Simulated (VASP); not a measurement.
# Al48O71 (a cell with a defect) in VASP: further runs

Al48O71 (a cell with a defect) is run at these levels: PBEsol; tasks: relaxation of the atoms.

All numbers are computed with VASP 6.6.1; they aren't measurements. Logs are shortened: lines on timing, memory, paths and dates and some standing lists are left out, and cuts for length are marked.

### Step 1. The cell of the first run

The cell holds a defect, 119 atoms: a = 9.548 Å, b = 9.548 Å, c = 13.014 Å, α = 90.00°, β = 90.00°, γ = 120.00°.

### Step 2. Relaxation of the atoms, PBEsol

INCAR reads:

```
  ALGO = Normal
  EDIFF = 1E-7
  EDIFFG = -0.03
  ENCUT = 520
  GGA = PS
  GGA_COMPAT = False
  IBRION = 2
  ISIF = 2
  ISMEAR = -1
  ISYM = -1
  KPAR = 1
  LASPH = True
  LCHARG = False
  LREAL = Auto
  LWAVE = False
  NELECT = 568.0
  NELM = 120
  NELMIN = 4
  NSW = 100
  PREC = Accurate
  SIGMA = 0.05
```

KPOINTS reads:

```
explicit points
1
Reciprocal
  0.25000000   0.25000000   0.25000000 1
```

POSCAR reads:

```
Al48O71
1.0
    9.5478620000      0.0000000000      0.0000000000
   -4.7739310000      8.2686910000      0.0000000000
    0.0000000000      0.0000000000     13.0135760000
Al O
48 71
Direct
    0.3331700000      0.1665090000      0.1844470000
    0.3350030000      0.6699150000      0.1847680000
    0.8328770000      0.1673180000      0.1832560000
    0.8331590000      0.6703930000      0.1871750000
    0.1649030000      0.3336080000      0.0175110000
    0.1672810000      0.8344630000      0.0197570000
[... 111 lines left out ...]
    0.6647790000      0.4890650000      0.9165820000
    0.6667760000      0.9852130000      0.9164140000
```

Potentials or basis: VASP PAW PBE potentials, release 64 (Al, O).

Run with:

```
cat potpaw_PBE.64/Al/POTCAR potpaw_PBE.64/O/POTCAR > POTCAR
mpirun -np 8 vasp_std > vasp.out
```

OUTCAR:

```text
EDIFF = 1E-7
   EDIFFG = -0.03
   ENCUT = 520
   GGA = PS
   IBRION = 2
   ISIF = 2
   ISMEAR = -1
   ISYM = -1
   LASPH = True
   LREAL = Auto
   NELECT = 568.0
   NELM = 120
   NELMIN = 4
   NSW = 100
   PREC = Accurate

 ion  position               nearest neighbor table
   1  0.333  0.167  0.184-  49 1.87  59 1.88  61 1.90  88 1.95  53 1.96  65 1.98  41 2.67  24 2.77
                            23 2.80  21 2.81  11 3.20   9 3.24  10 3.24
   2  0.335  0.670  0.185-  62 1.85  60 1.87  50 1.87  66 1.94  89 1.95  54 2.00  42 2.64  23 2.78
                            24 2.83  22 2.83  10 3.18  12 3.22   9 3.24
   3  0.833  0.167  0.183-  63 1.86  51 1.86  57 1.88  90 1.93  67 1.98  55 2.00  43 2.62  22 2.78
                            23 2.78  21 2.83   9 3.24  12 3.25  11 3.25
   4  0.833  0.670  0.187-  64 1.84  52 1.85  58 1.88  68 1.98  91 2.01  56 2.03  44 2.66  21 2.73
                            24 2.81  22 2.84  12 3.19  10 3.22  11 3.25
   5  0.165  0.334  0.018-  54 1.88  65 1.88  90 1.89 116 1.92  80 1.96 104 2.00  45 2.60  43 2.79
                            41 2.80  42 2.82  22 3.21  24 3.25  21 3.29
   6  0.167  0.834  0.020-  91 1.84  53 1.85  66 1.90 117 1.95  81 1.97 105 1.98  46 2.68  42 2.80
                            41 2.82  44 2.83  21 3.21  23 3.23  22 3.23
   7  0.669  0.335  0.016-  56 1.85  67 1.86  88 1.90  82 1.95 106 1.96 118 1.98  47 2.61  44 2.76
                            43 2.80  41 2.81  22 3.21  24 3.24  23 3.25
   8  0.667  0.833  0.016-  55 1.85  68 1.86  89 1.89  83 1.92 107 1.94 119 1.95  48 2.64  44 2.77
                            43 2.77  42 2.78  21 3.24  23 3.26  24 3.28
   9  0.167  0.334  0.314-  61 1.83  50 1.86  57 1.88 100 1.93  76 1.96  72 1.99  13 2.67  18 2.79
                            17 2.79  20 2.81   1 3.24   3 3.24   2 3.24
  10  0.169  0.831  0.313-  62 1.83  58 1.86  49 1.88 101 1.96  73 1.98  77 2.05  14 2.66  19 2.78
                            18 2.80  17 2.86   2 3.18   4 3.22   1 3.24
  11  0.663  0.332  0.314-  59 1.82  52 1.85  63 1.92  78 1.97  74 1.98 102 2.06  15 2.68  20 2.76
                            19 2.77  18 2.82   1 3.20   4 3.25   3 3.25
[... 143 lines left out ...]
 118  0.665  0.489  0.917-  44 1.84  32 1.86   7 1.98  47 2.00
 119  0.667  0.985  0.916-  43 1.86  31 1.88   8 1.95  48 1.96

IMPORTANT INFORMATION: All symmetrisations will be switched off!
NOSYMM: (Re-)initialisation of all symmetry stuff for point group C_1.

----------------------------------------------------------------------------------------

                                     Primitive cell

  volume of cell :    1027.4000

  direct lattice vectors                    reciprocal lattice vectors
     9.547862000  0.000000000  0.000000000     0.104735489  0.060469063  0.000000000
    -4.773931000  8.268691000  0.000000000     0.000000000  0.120938127  0.000000000
     0.000000000  0.000000000 13.013576000     0.000000000  0.000000000  0.076842829

  length of vectors
     9.547862000  9.547861962 13.013576000     0.120938126  0.120938127  0.076842829

  position of ions in fractional coordinates (direct lattice)
     0.333170000  0.166509000  0.184447000
     0.335003000  0.669915000  0.184768000
     0.832877000  0.167318000  0.183256000
     0.833159000  0.670393000  0.187175000
     0.164903000  0.333608000  0.017511000
     0.167281000  0.834463000  0.019757000
[... 111 lines left out ...]
     0.664779000  0.489065000  0.916582000
     0.666776000  0.985213000  0.916414000

  ion indices of the primitive-cell ions
   primitive index   ion index
                 1           1
                 2           2
                 3           3
                 4           4
                 5           5
                 6           6
[... 101 lines left out ...]
               108         108
               109         109
   k-points           NKPTS =      1   k-points in BZ     NKDIM =      1   number of bands    NBANDS=    344
   number of dos      NEDOS =    301   number of ions     NIONS =    119
   total plane-waves  NPLWV = 508032
   dimension x,y,z NGX =    72 NGY =   72 NGZ =   98
   dimension x,y,z NGXF=   144 NGYF=  144 NGZF=  196
   ions per type =              48  71
   NGX,Y,Z   is equivalent  to a cutoff of  12.54, 12.54, 12.52 a.u.
   NGXF,Y,Z  is equivalent  to a cutoff of  25.07, 25.07, 25.04 a.u.
 SYSTEM =  unknown system
   PREC   = accura    normal or accurate (medium, high low for compatibility)
   ISTART =      0    job   : 0-new  1-cont  2-samecut
   ICHARG =      2    charge: 1-file 2-atom 10-const
   ISPIN  =      1    spin polarized calculation?
   LNONCOLLINEAR =      F non collinear calculations
   LSORBIT =      F    spin-orbit coupling
   LASPH  =      T    aspherical Exc in radial PAW
   ENCUT  =  520.0 eV  38.22 Ry    6.18 a.u.  17.75 17.75 24.20*2*pi/ulx,y,z
   NELM   =    120;   NELMIN=  4; NELMDL= -5     # of ELM steps
   EDIFF  = 0.1E-06   stopping-criterion for ELM
   LREAL  =      T    real-space projection
   EDIFFG = -.3E-01   stopping-criterion for IOM
   NSW    =    100    number of steps for IOM
   IBRION =      2    ionic relax: 0-MD 1-quasi-New 2-CG
   NFREE  =      1    steps in history (QN), initial steepest desc. (CG)
   ISIF   =      2    stress and relaxation
   ISYM   =     -1    0-nonsym 1-usesym 2-fastsym
   POTIM  = 0.5000    time-step for ionic-motion
   TEBEG  =    0.0;   TEEND  =   0.0 temperature during run
   PSTRESS=    0.0 pullay stress
   NELECT =     568.0000    total number of electrons
   NUPDOWN=      -1.0000    fix difference up-down
   EMIN   =  10.00;   EMAX   =-10.00  energy-range for DOS
   EFERMI =   0.00;   METHOD = LEGACY
   ISMEAR =    -1;   SIGMA  =   0.05  broadening in eV -4-tet -1-fermi 0-gaus
   EFERMI_NEDOS =   21; number of points for ismear=-14 and -15
   IALGO  =     38    algorithm
   IMIX   =      4    mixing-type and parameters
     AMIX     =   0.40;   BMIX     =  1.00
     AMIX_MAG =   1.60;   BMIX_MAG =  1.00
  volume/ion in A,a.u.               =       8.63        58.26
  Fermi-wavevector in a.u.,A,eV,Ry     =   1.343624  2.539081 24.562945  1.805326
  Thomas-Fermi vector in A             =   2.471683
   LORBIT       =      0    0 simple, 1 ext, 2 COOP (PROOUT), +10 PAW based schemes
   GGA     = PS    functional components
   LHFCALC =     F    Hartree Fock is set to
   AEXX    =    0.0000 exact exchange contribution
   IVDW    =     0    specifies the selected vdW correction
   LEPSILON=     F    determine dielectric tensor
   LRPA    =     F    only Hartree local field effects (RPA)
 conjugate gradient relaxation of ions
 non-spin polarized calculation
  energy-cutoff  :      520.00
  volume of cell :     1027.40
 maximum number of plane-waves:     27659
 NGX is ok and might be reduce to    70

--------------------------------------- Ionic step        1  -------------------------------------------

 number of electron     567.9999987 magnetization

 Free energy of the ion-electron system (eV)
  ---------------------------------------------------
  ext. energy  EPLUGINS =         0.00000000
  ---------------------------------------------------
  free energy    TOTEN  =      -945.11741624 eV

  energy without entropy =     -945.03911232  energy(sigma->0) =     -945.07826428

------------------------ aborting loop because EDIFF is reached ----------------------------------------

  FORCE on cell =-STRESS in cart. coord.  units (eV):
  Direction    XX          YY          ZZ          XY          YZ          ZX
  --------------------------------------------------------------------------------------
  -------------------------------------------------------------------------------------
  Total      -23.5629490    -17.0179554    -20.2623390      2.3077241      0.9286540     -1.6495640
  in kB      -36.7452053    -26.5386249    -31.5980740      3.5987768      1.4481881     -2.5724101
  external PRESSURE =     -31.6273014 kB  Pullay stress =       0.0000000 kB
[... 440 lines left out ...]
  FREE ENERGIE OF THE ION-ELECTRON SYSTEM (eV)
  ---------------------------------------------------
  free  energy   TOTEN  =      -948.5887155306 eV

  energy  without entropy=     -948.5887155306  energy(sigma->0) =     -948.58871553

[... ionic steps 4 to 19 ...]

--------------------------------------- Ionic step       20  -------------------------------------------

 number of electron     567.9999931 magnetization

------------------------ aborting loop because EDIFF is reached ----------------------------------------

  FORCE on cell =-STRESS in cart. coord.  units (eV):
  Direction    XX          YY          ZZ          XY          YZ          ZX
  --------------------------------------------------------------------------------------
  -------------------------------------------------------------------------------------
  Total      -16.6058649    -16.6462162    -20.8413328     -0.0159146      1.6049396     -2.8080854
  in kB      -25.8959909    -25.9589167    -32.5009850     -0.0248180      2.5028207     -4.3790646
  external PRESSURE =     -28.1186309 kB  Pullay stress =       0.0000000 kB
[... 291 lines left out ...]
  energy  without entropy=     -949.6497625985  energy(sigma->0) =     -949.64976260

--------------------------------------- Ionic step       22  -------------------------------------------

 number of electron     567.9999931 magnetization

 Free energy of the ion-electron system (eV)
  ---------------------------------------------------
  ext. energy  EPLUGINS =         0.00000000
  ---------------------------------------------------
  free energy    TOTEN  =      -949.65076412 eV

  energy without entropy =     -949.65076412  energy(sigma->0) =     -949.65076412

 E-fermi :   7.1647     XC(G=0): -11.8312

 val. band max:        5.8855202073   @ k =   0.2500   0.2500   0.2500
 cond. band min:       9.5240850374   @ k =   0.2500   0.2500   0.2500
 fundamental gap:      3.6385648301
 Fermi energy:         7.1647416090

 k-point     1 :       0.2500    0.2500    0.2500
  band No.  band energies     occupation
      1     -13.0143      2.00000
      2     -12.7787      2.00000
      3     -12.7564      2.00000
      4     -12.7146      2.00000
      5     -12.5188      2.00000
      6     -12.4691      2.00000
[... 288 lines left out ...]
    295      14.7679      0.00000
    296      15.0087      0.00000
 [bands above 296 left out]

------------------------ aborting loop because EDIFF is reached ----------------------------------------

  FORCE on cell =-STRESS in cart. coord.  units (eV):
  Direction    XX          YY          ZZ          XY          YZ          ZX
  --------------------------------------------------------------------------------------
  -------------------------------------------------------------------------------------
  Total      -16.5750608    -16.6325095    -20.8130082     -0.0596401      1.6172157     -2.8449331
  in kB      -25.8479535    -25.9375418    -32.4568142     -0.0930057      2.5219646     -4.4365266
  external PRESSURE =     -28.0807698 kB  Pullay stress =       0.0000000 kB
[... 134 lines left out ...]
  FREE ENERGIE OF THE ION-ELECTRON SYSTEM (eV)
  ---------------------------------------------------
  free  energy   TOTEN  =      -949.6507641166 eV

  energy  without entropy=     -949.6507641165  energy(sigma->0) =     -949.65076412

 reached required accuracy - stopping structural energy minimisation
```

Run time: 31 min. Hardware: 8 MPI ranks of Intel Xeon Platinum 8488C (Sapphire Rapids), shared host; peak memory 0.35 GiB.

Results:

| Property | Result |
| --- | --- |
| Free energy | -949.6508 eV |
| Energy gained by relaxing | 38.1 meV/atom |
| Ionic steps | 22 |
| Largest force after relaxing | 0.026 eV/Å |

Forces in eV/Å, atoms in the order of the input:
```
Al   0.002  0.003 -0.002
Al  -0.001  0.014 -0.016
Al   0.012  0.007 -0.009
Al   0.005 -0.016  0.008
Al  -0.013  0.010 -0.011
Al   0.014 -0.012 -0.009
Al   0.008  0.005 -0.003
Al  -0.010  0.013 -0.004
Al   0.011 -0.001  0.002
Al   0.018 -0.006 -0.001
Al   0.015 -0.001  0.011
Al  -0.009  0.005  0.002
Al   0.005  0.001  0.000
Al   0.008 -0.010  0.009
Al   0.006 -0.002 -0.002
Al  -0.004  0.002  0.014
Al   0.000 -0.001 -0.002
Al   0.012 -0.015  0.005
Al   0.008 -0.002  0.002
Al  -0.002  0.000  0.009
Al  -0.015  0.006  0.003
Al   0.011  0.003 -0.003
Al   0.015 -0.006 -0.005
Al  -0.004  0.008 -0.006
Al  -0.008 -0.001  0.004
Al   0.006  0.003 -0.001
Al  -0.003 -0.005  0.006
Al  -0.007  0.007  0.004
Al  -0.023  0.009 -0.005
Al   0.001 -0.003 -0.003
Al   0.004 -0.002 -0.002
Al  -0.007  0.016 -0.008
Al  -0.002  0.005  0.005
Al   0.003  0.006 -0.009
Al  -0.002 -0.005  0.009
Al  -0.010 -0.008 -0.006
Al   0.010  0.007  0.004
Al   0.006 -0.010 -0.004
Al   0.002 -0.002  0.008
Al  -0.009 -0.019  0.010
Al   0.009  0.003 -0.006
Al  -0.005  0.013  0.002
Al   0.006  0.004  0.002
Al  -0.002 -0.005 -0.006
Al  -0.007  0.004  0.003
Al   0.001 -0.007  0.002
Al   0.003 -0.003 -0.001
Al  -0.021  0.011  0.002
O    0.005 -0.010 -0.004
O   -0.002 -0.017  0.002
O    0.007 -0.005  0.007
O    0.001  0.003 -0.001
O   -0.009  0.014  0.003
O    0.018 -0.007  0.004
O    0.004 -0.003  0.007
O   -0.008  0.003  0.003
O    0.006 -0.009  0.006
O    0.005  0.004 -0.003
O   -0.008 -0.012  0.001
O    0.010  0.001  0.004
O    0.011 -0.010 -0.001
O    0.000  0.001  0.008
O    0.010 -0.001  0.001
O    0.012 -0.007  0.003
O    0.009  0.000  0.003
O   -0.005 -0.001 -0.003
O   -0.012  0.010  0.002
O    0.003 -0.001  0.001
O   -0.005 -0.004 -0.006
O    0.002 -0.011 -0.008
O   -0.005 -0.001 -0.002
O    0.001 -0.019 -0.014
O   -0.002 -0.010  0.002
O    0.003  0.005 -0.001
O    0.007  0.013 -0.001
O    0.009  0.002 -0.005
O    0.020  0.006 -0.013
O    0.003 -0.009  0.020
O   -0.003  0.003 -0.012
O    0.003  0.002 -0.004
O   -0.014  0.015  0.000
O   -0.016  0.005 -0.008
O    0.000  0.006  0.002
O   -0.008  0.001  0.001
O   -0.006  0.019  0.011
O   -0.004 -0.001 -0.008
O   -0.007  0.003 -0.005
O   -0.005  0.003  0.005
O    0.004  0.004  0.001
O    0.006  0.005  0.002
O   -0.006 -0.002  0.005
O   -0.009 -0.004  0.006
O    0.009  0.003 -0.010
O   -0.006 -0.002  0.009
O    0.003 -0.001  0.003
O   -0.013 -0.011 -0.002
O    0.003 -0.008 -0.015
O    0.002  0.006  0.002
O    0.003 -0.004 -0.009
O    0.011 -0.008 -0.006
O   -0.003 -0.011  0.008
O    0.002  0.013 -0.008
O    0.008 -0.005  0.003
O   -0.008 -0.007  0.001
O   -0.016  0.014 -0.016
O   -0.005  0.003  0.005
O    0.006  0.003  0.006
O   -0.015 -0.002  0.001
O   -0.002  0.002  0.007
O   -0.004 -0.005 -0.005
O    0.009  0.011 -0.002
O    0.000 -0.005 -0.008
O   -0.014  0.006  0.006
O   -0.018  0.013  0.009
O    0.009 -0.004  0.000
O    0.000 -0.001  0.000
O   -0.012 -0.012  0.007
O   -0.001  0.009  0.002
O   -0.012  0.001  0.001
```

The path:
```
step  energy change (eV)  largest force (eV/Å)  pressure (GPa)
   1              0.0000                4.0224           -3.16
   2             -2.8311                4.1754           -2.37
   3             -3.4713                2.6012           -2.93
   4             -4.1055                1.5288           -2.77
   5             -4.1602                1.2032           -2.85
   6             -4.3764                0.5510           -2.94
   7             -4.3776                0.4952           -2.94
   8             -4.4547                0.2580           -2.86
   9             -4.4549                0.2701           -2.86
  10             -4.4966                0.1439           -2.84
  11             -4.4968                0.1560           -2.84
  12             -4.5139                0.1204           -2.83
  13             -4.5142                0.1282           -2.83
  14             -4.5230                0.0731           -2.82
  15             -4.5230                0.0765           -2.82
  16             -4.5280                0.0604           -2.82
  17             -4.5280                0.0665           -2.82
  18             -4.5306                0.0391           -2.81
  19             -4.5306                0.0435           -2.81
  20             -4.5323                0.0330           -2.81
  21             -4.5323                0.0401           -2.81
  22             -4.5333                0.0264           -2.81
```

Levels at points of the mesh, in eV from the Fermi level:
```csv
k point,band 280,band 281,band 282,band 283,band 284,band 285,band 286,band 287,band 288,band 289
"(0.25, 0.25, 0.25)",-1.45,-1.40,-1.38,-1.36,-1.28,2.36,5.69,5.81,6.25,6.61
```

Caveat: the cell carries a net charge on a neutralising background, which shifts energy and pressure; the cell is charged against a uniform background, so pressure and absolute levels hang on convention; the PAW data sets were made with another functional, which shifts forces and pressure a little.

(Continued in part 2 of 2.)
